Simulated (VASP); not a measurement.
# Al2Ni (P-3m1) in VASP: single point with PBE

Aim: the single point of Al2Ni with PBE.

Program: VASP 6.6.1. These are calculated values, not measurements. Logs are shortened: lines on timing, memory, paths and dates and some standing lists are left out, and cuts for length are marked.

## 1. The cell of the first run

Symmetry: P-3m1, No. 164, trigonal system. Conventional cell: a = 2.953 Å, b = 2.953 Å, c = 4.603 Å, α = 90.00°, β = 90.00°, γ = 120.00°. Within 2.7 Å of Al (site symmetry 3m) lie 3 Ni at 2.07 Å. Within 2.7 Å of Ni (site symmetry -3m) lie 6 Al at 2.07 Å.

The cell was generated, and may not be a known phase.

## 2. Single point, PBE, collinear spin, ferromagnetic start

Contents of INCAR:

```
SYSTEM = Al2Ni
ALGO = Normal
EDIFF = 1E-6
ENCUT = 600
GGA = PE
GGA_COMPAT = .FALSE.
ISIF = 2
ISMEAR = 0
ISPIN = 2
LASPH = .TRUE.
LCHARG = .FALSE.
LMAXMIX = 4
LORBIT = 11
LREAL = .FALSE.
LWAVE = .FALSE.
MAGMOM = 0 0 2
NBANDS = 19
NELM = 200
PREC = Accurate
SIGMA = 0.1
```

Contents of KPOINTS:

```
k-points
0
G
  6 6 4
  0 0 0
```

Contents of POSCAR:

```
Al2Ni
1.0
    2.9531997700      0.0000000000      0.0000000000
   -1.4765998800      2.5575460200      0.0000000000
    0.0000000000      0.0000000000      4.6026012800
Al Ni
2 1
Direct
    0.3333333300      0.6666666700      0.2451610000
    0.6666666700      0.3333333300      0.7548390000
    0.0000000000      0.0000000000      0.5000000000
```

Potentials or basis: VASP PAW PBE potentials, release 64 (Al, Ni).

The run is started by

```sh
$ cat potpaw_PBE.64/Al/POTCAR potpaw_PBE.64/Ni/POTCAR > POTCAR
$ mpirun -np 1 vasp_std > vasp.out
```

OUTCAR:

```text
SYSTEM = Al2Ni
   EDIFF = 1E-6
   ENCUT = 600
   GGA = PE
   ISIF = 2
   ISMEAR = 0
   ISPIN = 2
   LASPH = .TRUE.
   LORBIT = 11
   LREAL = .FALSE.
   NELM = 200
   PREC = Accurate

 ion  position               nearest neighbor table
   1  0.333  0.667  0.245-   3 2.07   3 2.07   3 2.07   2 2.83   2 2.83   2 2.83   2 2.90   2 2.90
                             2 2.90
   2  0.667  0.333  0.755-   3 2.07   3 2.07   3 2.07   1 2.83   1 2.83   1 2.83   1 2.90   1 2.90
                             1 2.90
   3  0.000  0.000  0.500-   1 2.07   2 2.07   1 2.07   2 2.07   2 2.07   1 2.07

  LATTYP: Found a hexagonal cell.
 ALAT       =     2.9531997700
 C/A-ratio  =     1.5585133545

  Lattice vectors:

 A1 = (   2.9531997700,   0.0000000000,   0.0000000000)
 A2 = (  -1.4765998800,   2.5575460200,   0.0000000000)
 A3 = (   0.0000000000,   0.0000000000,   4.6026012800)

Analysis of symmetry for initial positions (statically):
=====================================================================
 Subroutine PRICEL returns:
 Original cell was already a primitive cell.

 Routine SETGRP: Setting up the symmetry group for a
 hexagonal supercell.

 Subroutine GETGRP returns: Found 12 space group operations
 (whereof 12 operations were pure point group operations)
 out of a pool of 24 trial point group operations.

The static configuration has the point symmetry D_3d.

Analysis of symmetry for dynamics (positions and initial velocities):
=====================================================================
 Subroutine PRICEL returns:
 Original cell was already a primitive cell.

 Routine SETGRP: Setting up the symmetry group for a
 hexagonal supercell.

 Subroutine GETGRP returns: Found 12 space group operations
 (whereof 12 operations were pure point group operations)
 out of a pool of 24 trial point group operations.

The dynamic configuration has the point symmetry D_3d.

Analysis of structural, dynamic, and magnetic symmetry:
=====================================================================
 Subroutine PRICEL returns:
 Original cell was already a primitive cell.

 Routine SETGRP: Setting up the symmetry group for a
 hexagonal supercell.

 Subroutine GETGRP returns: Found 12 space group operations
 (whereof 12 operations were pure point group operations)
 out of a pool of 24 trial point group operations.

The overall configuration has the point symmetry D_3d.

 Subroutine INISYM returns: Found 12 space group operations
 (whereof 12 operations are pure point group operations),
 and found     1 'primitive' translations

----------------------------------------------------------------------------------------

                                     Primitive cell

  volume of cell :      34.7632

  direct lattice vectors                    reciprocal lattice vectors
     2.953199770  0.000000000  0.000000000     0.338615765  0.195499903  0.000000000
    -1.476599880  2.557546020  0.000000000     0.000000000  0.390999807  0.000000000
     0.000000000  0.000000000  4.602601280     0.000000000  0.000000000  0.217268440

  length of vectors
     2.953199770  2.953199765  4.602601280     0.390999806  0.390999807  0.217268440

  position of ions in fractional coordinates (direct lattice)
     0.333333330  0.666666670  0.245161000
     0.666666670  0.333333330  0.754839000
     0.000000000  0.000000000  0.500000000

  ion indices of the primitive-cell ions
   primitive index   ion index
                 1           1
                 2           2
                 3           3

----------------------------------------------------------------------------------------

 KPOINTS: k-points

Automatic generation of k-mesh.
 Grid dimensions read from file:
 generate k-points for:    6    6    4

 Generating k-lattice:

  Cartesian coordinates                     Fractional coordinates (reciprocal lattice)
     0.056435961  0.032583317  0.000000000     0.166666667 -0.000000000  0.000000000
     0.000000000  0.065166634  0.000000000     0.000000000  0.166666667  0.000000000
     0.000000000  0.000000000  0.054317110     0.000000000  0.000000000  0.250000000

  Length of vectors
     0.065166634  0.065166634  0.054317110

  Shift w.r.t. Gamma in fractional coordinates (k-lattice)
     0.000000000  0.000000000  0.000000000

 Subroutine IBZKPT returns following result:
 ===========================================

 Found     24 irreducible k-points:

 Following reciprocal coordinates:
            Coordinates               Weight
  0.000000  0.000000  0.000000      1.000000
  0.166667  0.000000  0.000000      6.000000
  0.333333  0.000000  0.000000      6.000000
  0.500000  0.000000  0.000000      3.000000
  0.166667  0.166667  0.000000      6.000000
  0.333333  0.166667  0.000000     12.000000
[... 16 lines left out ...]
  0.333333  0.166667  0.500000     12.000000
  0.333333  0.333333  0.500000      2.000000
   k-points           NKPTS =     24   k-points in BZ     NKDIM =     24   number of bands    NBANDS=     19
   number of dos      NEDOS =    301   number of ions     NIONS =      3
   total plane-waves  NPLWV =  23040
   dimension x,y,z NGX =    24 NGY =   24 NGZ =   40
   dimension x,y,z NGXF=    48 NGYF=   48 NGZF=   80
   ions per type =               2   1
   NGX,Y,Z   is equivalent  to a cutoff of  13.51, 13.51, 14.45 a.u.
   NGXF,Y,Z  is equivalent  to a cutoff of  27.02, 27.02, 28.90 a.u.
 SYSTEM =  Al2Ni
   PREC   = accura    normal or accurate (medium, high low for compatibility)
   ISTART =      0    job   : 0-new  1-cont  2-samecut
   ICHARG =      2    charge: 1-file 2-atom 10-const
   ISPIN  =      2    spin polarized calculation?
   LNONCOLLINEAR =      F non collinear calculations
   LSORBIT =      F    spin-orbit coupling
   LASPH  =      T    aspherical Exc in radial PAW
   ENCUT  =  600.0 eV  44.10 Ry    6.64 a.u.   5.90  5.90  9.19*2*pi/ulx,y,z
   NELM   =    200;   NELMIN=  2; NELMDL= -5     # of ELM steps
   EDIFF  = 0.1E-05   stopping-criterion for ELM
   LREAL  =      F    real-space projection
   EDIFFG = 0.1E-04   stopping-criterion for IOM
   NSW    =      0    number of steps for IOM
   IBRION =     -1    ionic relax: 0-MD 1-quasi-New 2-CG
   NFREE  =      0    steps in history (QN), initial steepest desc. (CG)
   ISIF   =      2    stress and relaxation
   ISYM   =      2    0-nonsym 1-usesym 2-fastsym
   POTIM  = 0.5000    time-step for ionic-motion
   TEBEG  =    0.0;   TEEND  =   0.0 temperature during run
   PSTRESS=    0.0 pullay stress
   NELECT =      16.0000    total number of electrons
   NUPDOWN=      -1.0000    fix difference up-down
   EMIN   =  10.00;   EMAX   =-10.00  energy-range for DOS
   EFERMI =   0.00;   METHOD = LEGACY
   ISMEAR =     0;   SIGMA  =   0.10  broadening in eV -4-tet -1-fermi 0-gaus
   EFERMI_NEDOS =   21; number of points for ismear=-14 and -15
   IALGO  =     38    algorithm
   IMIX   =      4    mixing-type and parameters
     AMIX     =   0.40;   BMIX     =  1.00
     AMIX_MAG =   1.60;   BMIX_MAG =  1.00
  volume/ion in A,a.u.               =      11.59        78.20
  Fermi-wavevector in a.u.,A,eV,Ry     =   1.263984  2.388584 21.737427  1.597656
  Thomas-Fermi vector in A             =   2.397313
   LORBIT       =     11    0 simple, 1 ext, 2 COOP (PROOUT), +10 PAW based schemes
   GGA     = PE    functional components
   LHFCALC =     F    Hartree Fock is set to
   AEXX    =    0.0000 exact exchange contribution
   IVDW    =     0    specifies the selected vdW correction
   LEPSILON=     F    determine dielectric tensor
   LRPA    =     F    only Hartree local field effects (RPA)
 spin polarized calculation
 Gauss-broadening in eV      SIGMA  =   0.10
  energy-cutoff  :      600.00
  volume of cell :       34.76
 maximum number of plane-waves:      1180
   NGX = 11   NGY = 11   NGZ = 19

 number of electron      16.0000006 magnetization      -0.0004200

 number of electron      16.0000006 magnetization       0.0000747

 Free energy of the ion-electron system (eV)
  ---------------------------------------------------
  ext. energy  EPLUGINS =         0.00000000
  ---------------------------------------------------
  free energy    TOTEN  =       -10.07118881 eV

  energy without entropy =      -10.06294536  energy(sigma->0) =      -10.06706708

 E-fermi :  11.0507     XC(G=0): -11.8325

 val. band max:       11.0278216131   @ k =   0.3333   0.1667   0.0000
 cond. band min:      11.1058655974   @ k =   0.0000   0.0000   0.2500
 fundamental gap:      0.0780439842
 Fermi energy:        11.0507442999

 spin component 1

 k-point     1 :       0.0000    0.0000    0.0000
  band No.  band energies     occupation
      1      -1.1022      1.00000
      2       4.6363      1.00000
      3       6.0336      1.00000
      4       6.9537      1.00000
      5       6.9537      1.00000
      6       7.8588      1.00000
[... 11 lines left out ...]
     18      26.6191      0.00000
     19      26.6191      0.00000
[... 488 lines left out ...]
      2       5.5306      1.00000
      3       6.0889      1.00000
      4       6.0889      1.00000
      5       7.2751      1.00000
      6       8.6894      1.00000
[... 11 lines left out ...]
     18      28.8202      0.00000
     19      29.0590      0.00000
 Fermi energy:        11.0507442999

 spin component 2

 k-point     1 :       0.0000    0.0000    0.0000
  band No.  band energies     occupation
      1      -1.1022      1.00000
      2       4.6364      1.00000
      3       6.0337      1.00000
      4       6.9537      1.00000
      5       6.9537      1.00000
      6       7.8588      1.00000
[... 11 lines left out ...]
     18      26.6191      0.00000
     19      26.6191      0.00000
[... 489 lines left out ...]
      3       6.0889      1.00000
      4       6.0889      1.00000
      5       7.2752      1.00000
      6       8.6896      1.00000
[... 11 lines left out ...]
     18      28.8123      0.00000
     19      29.0591      0.00000

------------------------ aborting loop because EDIFF is reached ----------------------------------------

  FORCE on cell =-STRESS in cart. coord.  units (eV):
  Direction    XX          YY          ZZ          XY          YZ          ZX
  --------------------------------------------------------------------------------------
  -------------------------------------------------------------------------------------
  Total       15.2674374     15.2674373     16.7802345      0.0000000     -0.0000000     -0.0000000
  in kB      703.6506497    703.6506479    773.3729389      0.0000014     -0.0000000     -0.0000000
  external PRESSURE =     726.8914122 kB  Pullay stress =       0.0000000 kB

 VOLUME and BASIS-vectors are now :
 -----------------------------------------------------------------------------
  energy-cutoff  :      600.00
  volume of cell :       34.76
      direct lattice vectors                 reciprocal lattice vectors
     2.953199770  0.000000000  0.000000000     0.338615765  0.195499903  0.000000000
    -1.476599880  2.557546020  0.000000000     0.000000000  0.390999807  0.000000000
     0.000000000  0.000000000  4.602601280     0.000000000  0.000000000  0.217268440

 POSITION                                       TOTAL-FORCE (eV/Angst)
 -----------------------------------------------------------------------------------
     -0.00000      1.70503      1.12838         0.000000     -0.000000     -5.793030
      1.47660      0.85252      3.47422        -0.000000      0.000000      5.793030
      0.00000      0.00000      2.30130         0.000000      0.000000      0.000000
 -----------------------------------------------------------------------------------
    total drift:                                0.000000      0.000000     -0.000000

  FREE ENERGIE OF THE ION-ELECTRON SYSTEM (eV)
  ---------------------------------------------------
  free  energy   TOTEN  =       -10.0711888076 eV

  energy  without entropy=      -10.0629453593  energy(sigma->0) =      -10.06706708

 total charge

# of ion       s       p       d       tot
------------------------------------------
    1        0.486   0.458   0.000   0.944
    2        0.486   0.458   0.000   0.944
    3        0.784   0.739   8.830  10.353
--------------------------------------------------
tot          1.755   1.656   8.830  12.240

 magnetization (x)

# of ion       s       p       d       tot
------------------------------------------
    1        0.000   0.000   0.000   0.000
    2        0.000   0.000   0.000   0.000
    3        0.000   0.000   0.000   0.000
--------------------------------------------------
tot          0.000   0.000   0.000   0.000
```

It took 35 s on 1 thread of Intel Xeon 8481C, shared host; peak memory 0.19 GiB.

What came out:

```yaml
Free_energy: -10.0712 eV
Pressure: 72.7 GPa
Largest_force: 5.793 eV/Å
Band_gap_on_the_k_mesh: zero (filled and empty bands overlap)
Net_moment: 0.00 μB per cell
Valence_electrons_inside_the_program's_atomic_spheres: Al 0.94; Ni 10.35
```

Forces on the atoms (eV/Å):
```
Al   0.000  0.000 -5.793
Al   0.000  0.000  5.793
Ni   0.000  0.000  0.000
```

Caveat: the k points lie up to 0.41 Å⁻¹ apart, too coarse for converged energies and pressures of a metal; the moments typed at the start vanished in this run; forces of over 1 eV/Å act on the atoms, so gaps and moduli don't describe the material at rest.

The gap in the log of VASP goes by the Fermi energy; the results here count the filled bands.